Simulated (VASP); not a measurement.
## BiTe: single point with PBE

The system is BiTe.

```
Bi Te
1.0
     0.00000    3.23500    3.23500
     3.23500    0.00000    3.23500
     3.23500    3.23500    0.00000
Bi Te
1 1
Direct
  0.01546 0.01546 0.98454
  0.50000 0.50000 0.50000
```

- Program: VASP 6.6.1
- Task: single point
- Functional: PBE
- Potentials or basis: VASP PAW PBE potentials, release 64 (Bi_d, Te)
- Cutoff: 500 eV
- k mesh: 11 × 11 × 11
- Occupations: gaussian, width 0.02 eV
- Spin: no spin polarisation

```json
{
 "Pressure": "0.8 GPa",
 "Largest force": "0.259 eV/Å",
 "Band gap on the k mesh": "zero (an odd number of electrons rules out a gap without spin polarisation)"
}
```

Forces on the atoms (eV/Å):
```
Bi   0.000  0.000 -0.259
Te   0.000  0.000  0.259
```

Stress tensor (GPa, compression positive):
```
0.63 0.00 0.00
0.00 0.63 0.00
0.00 0.00 1.07
```

Levels at points of the mesh, in eV from the Fermi level:
```
           k point  band 7  band 8  band 9  band 10  band 11  band 12  band 13  band 14
(0.00, 0.00, 0.00)   -8.12   -2.57   -2.53    -2.53     2.11     2.11     2.18     4.68
```

Wall time 96 s on 1 thread of Intel Xeon 8481C, on a shared host, peak memory 0.31 GiB.

Caveat: spin-orbit coupling is left out, which moves the levels of the heavy elements; an odd number of electrons without spin polarisation forces a metal; a magnetic or distorted state may lie lower.
